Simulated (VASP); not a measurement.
# GaS in VASP: further runs

Aim: see how the results for GaS move with the level of theory and the settings. Levels: PBE+D3(BJ), PBE. Tasks: relaxation of shape and atoms at fixed volume, single point.

Everything below comes from runs of VASP 6.6.1. Logs are shortened: lines on timing, memory, paths and dates and some standing lists are left out, and cuts for length are marked.

## 1. The cell of the first run

The cell holds a slab with vacuum, 8 atoms: a = 3.585 Å, b = 3.585 Å, c = 30.400 Å, α = 90.00°, β = 90.00°, γ = 120.00°.

## 2. Relaxation of shape and atoms at fixed volume, PBE+D3(BJ)

Input file INCAR:

```
PREC = Accurate
ENCUT = 520
EDIFF = 1E-7
ISMEAR = 0
SIGMA = 0.05
LREAL = F
LASPH = T
NELM = 60
ALGO = Fast
ISIF = 4
LWAVE = F
LCHARG = F
LDIPOL = T
IDIPOL = 3
DIPOL = 0.5 0.5 0.500
GGA = PE
IVDW = 12
IBRION = 2
NSW = 100
EDIFFG = -0.003
```

Input file KPOINTS:

```
Automatic mesh
0
Gamma
  12 12 1
```

Input file POSCAR:

```
GaS
1.0
    3.5850000000      0.0000000000      0.0000000000
   -1.7925000000      3.1047010700      0.0000000000
    0.0000000000      0.0000000000     30.3999999760
Ga S
4 4
Direct
    0.3333333330      0.6666666670      0.3317434209
    0.3333333330      0.6666666670      0.4133223682
    0.6666666670      0.3333333330      0.5866776318
    0.6666666670      0.3333333330      0.6682565791
    0.6666666670      0.3333333330      0.2960526318
    0.6666666670      0.3333333330      0.4490131574
    0.3333333330      0.6666666670      0.5509868426
    0.3333333330      0.6666666670      0.7039473682
```

Potentials or basis: VASP PAW PBE potentials, release 64 (Ga_d, S).

Launch:

```
> cat potpaw_PBE.64/Ga_d/POTCAR potpaw_PBE.64/S/POTCAR > POTCAR
> mpirun -np 1 vasp_std > vasp.out
```

OUTCAR:

```text
PREC = Accurate
   ENCUT = 520
   EDIFF = 1E-7
   ISMEAR = 0
   LREAL = F
   LASPH = T
   NELM = 60
   ISIF = 4
   GGA = PE
   IVDW = 12
   IBRION = 2
   NSW = 100
   EDIFFG = -0.003
 IVDW          = 12

 ion  position               nearest neighbor table
   1  0.333  0.667  0.332-   5 2.34   5 2.34   5 2.34   2 2.48
   2  0.333  0.667  0.413-   6 2.34   6 2.34   6 2.34   1 2.48
   3  0.667  0.333  0.587-   7 2.34   7 2.34   7 2.34   4 2.48
   4  0.667  0.333  0.668-   8 2.34   8 2.34   8 2.34   3 2.48
   5  0.667  0.333  0.296-   1 2.34   1 2.34   1 2.34
   6  0.667  0.333  0.449-   2 2.34   2 2.34   2 2.34
   7  0.333  0.667  0.551-   3 2.34   3 2.34   3 2.34
   8  0.333  0.667  0.704-   4 2.34   4 2.34   4 2.34

  LATTYP: Found a hexagonal cell.
 ALAT       =     3.5850000000
 C/A-ratio  =     8.4797768413

  Lattice vectors:

 A1 = (   3.5850000000,   0.0000000000,   0.0000000000)
 A2 = (  -1.7925000000,   3.1047010700,   0.0000000000)
 A3 = (   0.0000000000,   0.0000000000,  30.3999999760)

Analysis of symmetry for initial positions (statically):
=====================================================================
 Subroutine PRICEL returns:
 Original cell was already a primitive cell.

 Routine SETGRP: Setting up the symmetry group for a
 hexagonal supercell.

 Subroutine GETGRP returns: Found 12 space group operations
 (whereof 12 operations were pure point group operations)
 out of a pool of 24 trial point group operations.

The static configuration has the point symmetry D_3d.

Analysis of symmetry for dynamics (positions and initial velocities):
=====================================================================
 Subroutine PRICEL returns:
 Original cell was already a primitive cell.

 Routine SETGRP: Setting up the symmetry group for a
 hexagonal supercell.

 Subroutine GETGRP returns: Found 12 space group operations
 (whereof 12 operations were pure point group operations)
 out of a pool of 24 trial point group operations.

The dynamic configuration has the point symmetry D_3d.

 Subroutine INISYM returns: Found 12 space group operations
 (whereof 12 operations are pure point group operations),
 and found     1 'primitive' translations

----------------------------------------------------------------------------------------

                                     Primitive cell

  volume of cell :     338.3627

  direct lattice vectors                    reciprocal lattice vectors
     3.585000000  0.000000000  0.000000000     0.278940028  0.161046100  0.000000000
    -1.792500000  3.104701070  0.000000000     0.000000000  0.322092201  0.000000000
     0.000000000  0.000000000 30.399999976     0.000000000  0.000000000  0.032894737

  length of vectors
     3.585000000  3.584999998 30.399999976     0.322092200  0.322092201  0.032894737

  position of ions in fractional coordinates (direct lattice)
     0.333333333  0.666666667  0.331743421
     0.333333333  0.666666667  0.413322368
     0.666666667  0.333333333  0.586677632
     0.666666667  0.333333333  0.668256579
     0.666666667  0.333333333  0.296052632
     0.666666667  0.333333333  0.449013157
     0.333333333  0.666666667  0.550986843
     0.333333333  0.666666667  0.703947368

  ion indices of the primitive-cell ions
   primitive index   ion index
                 1           1
                 2           2
                 3           3
                 4           4
                 5           5
                 6           6
                 7           7
                 8           8

----------------------------------------------------------------------------------------

 KPOINTS: Automatic mesh

Automatic generation of k-mesh.
 Grid dimensions read from file:
 generate k-points for:   12   12    1

 Generating k-lattice:

  Cartesian coordinates                     Fractional coordinates (reciprocal lattice)
     0.023245002  0.013420508  0.000000000     0.083333333  0.000000000  0.000000000
     0.000000000  0.026841017  0.000000000     0.000000000  0.083333333  0.000000000
     0.000000000  0.000000000  0.032894737     0.000000000  0.000000000  1.000000000

  Length of vectors
     0.026841017  0.026841017  0.032894737

  Shift w.r.t. Gamma in fractional coordinates (k-lattice)
     0.000000000  0.000000000  0.000000000

 Subroutine IBZKPT returns following result:
 ===========================================

 Found     19 irreducible k-points:

 Following reciprocal coordinates:
            Coordinates               Weight
  0.000000  0.000000  0.000000      1.000000
  0.083333  0.000000  0.000000      6.000000
  0.166667  0.000000  0.000000      6.000000
  0.250000 -0.000000  0.000000      6.000000
  0.333333 -0.000000  0.000000      6.000000
  0.416667 -0.000000  0.000000      6.000000
[... 11 lines left out ...]
  0.333333  0.250000  0.000000     12.000000
  0.333333  0.333333  0.000000      2.000000
   k-points           NKPTS =     19   k-points in BZ     NKDIM =     19   number of bands    NBANDS=     45
   number of dos      NEDOS =    301   number of ions     NIONS =      8
   total plane-waves  NPLWV = 188160
   dimension x,y,z NGX =    28 NGY =   28 NGZ =  240
   dimension x,y,z NGXF=    56 NGYF=   56 NGZF=  480
   ions per type =               4   4
   NGX,Y,Z   is equivalent  to a cutoff of  12.98, 12.98, 13.12 a.u.
   NGXF,Y,Z  is equivalent  to a cutoff of  25.97, 25.97, 26.25 a.u.
 SYSTEM =  unknown system
   PREC   = accura    normal or accurate (medium, high low for compatibility)
   ISTART =      0    job   : 0-new  1-cont  2-samecut
   ICHARG =      2    charge: 1-file 2-atom 10-const
   ISPIN  =      1    spin polarized calculation?
   LNONCOLLINEAR =      F non collinear calculations
   LSORBIT =      F    spin-orbit coupling
   LASPH  =      T    aspherical Exc in radial PAW
   ENCUT  =  520.0 eV  38.22 Ry    6.18 a.u.   6.67  6.67 56.52*2*pi/ulx,y,z
   NELM   =     60;   NELMIN=  2; NELMDL= -5     # of ELM steps
   EDIFF  = 0.1E-06   stopping-criterion for ELM
   LREAL  =      F    real-space projection
   EDIFFG = -.3E-02   stopping-criterion for IOM
   NSW    =    100    number of steps for IOM
   IBRION =      2    ionic relax: 0-MD 1-quasi-New 2-CG
   NFREE  =      1    steps in history (QN), initial steepest desc. (CG)
   ISIF   =      4    stress and relaxation
   ISYM   =      2    0-nonsym 1-usesym 2-fastsym
   POTIM  = 0.5000    time-step for ionic-motion
   TEBEG  =    0.0;   TEEND  =   0.0 temperature during run
   PSTRESS=    0.0 pullay stress
   NELECT =      76.0000    total number of electrons
   NUPDOWN=      -1.0000    fix difference up-down
   EMIN   =  10.00;   EMAX   =-10.00  energy-range for DOS
   EFERMI =   0.00;   METHOD = LEGACY
   ISMEAR =     0;   SIGMA  =   0.05  broadening in eV -4-tet -1-fermi 0-gaus
   EFERMI_NEDOS =   21; number of points for ismear=-14 and -15
   IALGO  =     68    algorithm
   IMIX   =      4    mixing-type and parameters
     AMIX     =   0.40;   BMIX     =  1.00
     AMIX_MAG =   1.60;   BMIX_MAG =  1.00
  volume/ion in A,a.u.               =      42.30       285.42
  Fermi-wavevector in a.u.,A,eV,Ry     =   0.995142  1.880546 13.473961  0.990308
  Thomas-Fermi vector in A             =   2.127142
   LORBIT       =      0    0 simple, 1 ext, 2 COOP (PROOUT), +10 PAW based schemes
   GGA     = PE    functional components
   LHFCALC =     F    Hartree Fock is set to
   AEXX    =    0.0000 exact exchange contribution
   IVDW    =    12    specifies the selected vdW correction
   LEPSILON=     F    determine dielectric tensor
   LRPA    =     F    only Hartree local field effects (RPA)
 conjugate gradient relaxation of ions
 non-spin polarized calculation
 RMM-DIIS sequential band-by-band and
 Gauss-broadening in eV      SIGMA  =   0.05
  energy-cutoff  :      520.00
  volume of cell :      338.36
 maximum number of plane-waves:      9209
 NGX is ok and might be reduce to    28
   NGX = 13   NGY = 13   NGZ =113

 dipolmoment           0.000000      0.000000      0.000000 electrons x Angstroem

--------------------------------------- Ionic step        1  -------------------------------------------

 number of electron      76.0000003 magnetization

 Free energy of the ion-electron system (eV)
  ---------------------------------------------------
  ext. energy  EPLUGINS =         0.00000000
  ---------------------------------------------------
  free energy    TOTEN  =       -33.25277189 eV

  energy without entropy =      -33.25277189  energy(sigma->0) =      -33.25277189

------------------------ aborting loop because EDIFF is reached ----------------------------------------

 Edisp (eV)   -1.92612

 E8    (eV) :    -0.8233
[... 123 lines left out ...]
  FREE ENERGIE OF THE ION-ELECTRON SYSTEM (eV)
  ---------------------------------------------------
  free  energy   TOTEN  =       -35.1863395286 eV

  energy  without entropy=      -35.1863395286  energy(sigma->0) =      -35.18633953

[... ionic steps 4 to 14 ...]

--------------------------------------- Ionic step       15  -------------------------------------------

 number of electron      76.0000004 magnetization

------------------------ aborting loop because EDIFF is reached ----------------------------------------
[... 81 lines left out ...]
  FREE ENERGIE OF THE ION-ELECTRON SYSTEM (eV)
  ---------------------------------------------------
  free  energy   TOTEN  =       -35.1866136189 eV

  energy  without entropy=      -35.1866136189  energy(sigma->0) =      -35.18661362

 dipolmoment           0.000000     -0.000000     -0.000000 electrons x Angstroem

--------------------------------------- Ionic step       17  -------------------------------------------

 number of electron      76.0000004 magnetization

 dipolmoment          -0.000000      0.000000      0.000000 electrons x Angstroem

 Free energy of the ion-electron system (eV)
  ---------------------------------------------------
  ext. energy  EPLUGINS =         0.00000000
  ---------------------------------------------------
  free energy    TOTEN  =       -33.25977827 eV

  energy without entropy =      -33.25977827  energy(sigma->0) =      -33.25977827

 E-fermi :  -0.8720     XC(G=0):  -5.1572

 val. band max:       -1.1066820738   @ k =   0.0833   0.0000   0.0000
 cond. band min:       0.9950801194   @ k =   0.5000  -0.0000   0.0000
 fundamental gap:      2.1017621932
 Fermi energy:        -0.8719779498

 k-point     1 :       0.0000    0.0000    0.0000
  band No.  band energies     occupation
      1     -15.6670      2.00000
      2     -15.6653      2.00000
      3     -15.5399      2.00000
      4     -15.5399      2.00000
      5     -15.5398      2.00000
      6     -15.5398      2.00000
[... 901 lines left out ...]
     44       3.6015      0.00000
     45       4.0673      0.00000

------------------------ aborting loop because EDIFF is reached ----------------------------------------

 vacuum level on the upper side and lower side of the slab       (xc-potential included)        -0.009        -0.009

 Edisp (eV)   -1.92684

 E8    (eV) :    -0.8239

  FORCE on cell =-STRESS in cart. coord.  units (eV):
  Direction    XX          YY          ZZ          XY          YZ          ZX
  --------------------------------------------------------------------------------------
  -------------------------------------------------------------------------------------
  Total      -0.01902    -0.01902    -0.02457     0.00000     0.00000    -0.00000
  in kB      -0.09008    -0.09008    -0.11636     0.00000     0.00000    -0.00000
  external pressure =       -0.10 kB  Pullay stress =        0.00 kB
[... 23 lines left out ...]
  FREE ENERGIE OF THE ION-ELECTRON SYSTEM (eV)
  ---------------------------------------------------
  free  energy   TOTEN  =       -35.1866137847 eV

  energy  without entropy=      -35.1866137847  energy(sigma->0) =      -35.18661378

 reached required accuracy - stopping structural energy minimisation

 vacuum level on the upper side and lower side of the slab         4.826         4.826
```

Run time: 55 min. Hardware: 1 thread of Intel Xeon Platinum 8488C (Sapphire Rapids), shared host; peak memory 0.63 GiB.

Results:

- Free energy: -35.1866 eV
- Energy gained by relaxing: 1.0 meV/atom
- Ionic steps: 17
- Band gap on the k mesh: 2.10 eV (least direct gap 2.23 eV)
- Dispersion energy per atom: -0.241 eV

Forces on the atoms (eV/Å):
```
Ga   0.000  0.000 -0.003
Ga   0.000  0.000  0.000
Ga   0.000  0.000  0.000
Ga   0.000  0.000  0.003
S    0.000  0.000  0.001
S    0.000  0.000 -0.002
S    0.000  0.000  0.002
S    0.000  0.000 -0.001
```

Step by step:
```
step  energy change (eV)  largest force (eV/Å)  pressure (GPa)
   1              0.0000                0.2840            0.03
   2             -0.0066                0.0937           -0.11
   3             -0.0074                0.0339           -0.08
   4             -0.0074                0.0353           -0.08
   5             -0.0075                0.0199           -0.07
   6             -0.0076                0.0106           -0.06
   7             -0.0076                0.0101           -0.05
   8             -0.0076                0.0122           -0.04
   9             -0.0076                0.0164           -0.03
  10             -0.0077                0.0083           -0.03
  11             -0.0077                0.0085           -0.03
  12             -0.0077                0.0194           -0.02
  13             -0.0077                0.0110           -0.02
  14             -0.0077                0.0061           -0.02
  15             -0.0077                0.0039           -0.01
  16             -0.0077                0.0031           -0.01
  17             -0.0077                0.0029           -0.01
```

Final structure:
```
Ga S
1.0
     3.58910    0.00000    0.00000
    -1.79455    3.10825    0.00000
     0.00000    0.00000   30.33059
Ga S
4 4
Direct
  0.33333 0.66667 0.33213
  0.33333 0.66667 0.41290
  0.66667 0.33333 0.58710
  0.66667 0.33333 0.66787
  0.66667 0.33333 0.29605
  0.66667 0.33333 0.44885
  0.33333 0.66667 0.55115
  0.33333 0.66667 0.70395
```

Levels at points of the mesh, in eV from the valence-band top:
| k point | band 35 | band 36 | band 37 | band 38 | band 39 | band 40 | band 41 | band 42 |
| --- | --- | --- | --- | --- | --- | --- | --- | --- |
| (0.00, 0.00, 0.00) | -1.01 | -1.01 | -0.73 | -0.03 | 2.20 | 2.58 | 3.31 | 3.41 |
| (0.50, 0.00, 0.00) | -2.17 | -2.06 | -1.66 | -1.39 | 2.10 | 2.25 | 2.40 | 2.64 |

## 3. Single point, PBE

Input file INCAR:

```
PREC = Accurate
ENCUT = 520
EDIFF = 1E-7
ISMEAR = 0
SIGMA = 0.05
LREAL = False
LASPH = True
NELM = 60
ALGO = Fast
ISIF = 2
LWAVE = False
LCHARG = False
LDIPOL = True
IDIPOL = 3
DIPOL = 0.5 0.5 0.500
GGA = PE
NBANDS = 48
LVHAR = True
LVACPOTAV = True
```

Input file KPOINTS:

```
Automatic mesh
0
Gamma
  18 18 1
```

Input file POSCAR:

```
GaS                                     
1.0
    3.5890998265     -0.0000000000      0.0000000000
   -1.7945499132      3.1082516239      0.0000000000
   -0.0000000000      0.0000000000     30.3305878412
  Ga              S             
     4     4
Direct
     0.3333333329999988    0.6666666670000012    0.3321348615746102
     0.3333333329999988    0.6666666670000012    0.4128980082686711
     0.6666666670000012    0.3333333329999988    0.5871019917313289
     0.6666666670000012    0.3333333329999988    0.6678651384253899
     0.6666666670000012    0.3333333329999988    0.2960529586706778
     0.6666666670000012    0.3333333329999988    0.4488451219112820
     0.3333333329999988    0.6666666670000012    0.5511548780887182
     0.3333333329999988    0.6666666670000012    0.7039470413293223
```

Potentials or basis: VASP PAW PBE potentials, release 64 (Ga_d, S).

Launch:

```
> cat potpaw_PBE.64/Ga_d/POTCAR potpaw_PBE.64/S/POTCAR > POTCAR
> mpirun -np 1 vasp_std > vasp.out
```

It took 26 min on 1 thread of Intel Xeon Platinum 8488C (Sapphire Rapids), shared host; peak memory 0.73 GiB.

Results (log left out):

```yaml
Free_energy: -33.2598 eV
Largest_force: 0.081 eV/Å
Band_gap_on_the_k_mesh: 2.10 eV (least direct gap 2.23 eV)
```

Forces on the atoms (eV/Å):
```
Ga   0.000  0.000 -0.066
Ga   0.000  0.000  0.001
Ga   0.000  0.000 -0.001
Ga   0.000  0.000  0.066
S    0.000  0.000 -0.081
S    0.000  0.000 -0.015
S    0.000  0.000  0.015
S    0.000  0.000  0.081
```

Levels at points of the mesh, in eV from the valence-band top:
```
           k point  band 35  band 36  band 37  band 38  band 39  band 40  band 41  band 42
(0.00, 0.00, 0.00)    -1.01    -1.01    -0.73    -0.03     2.20     2.58     3.31     3.41
(0.50, 0.00, 0.00)    -2.17    -2.06    -1.66    -1.39     2.10     2.25     2.40     2.64
```

(Continued in part 2 of 3.)
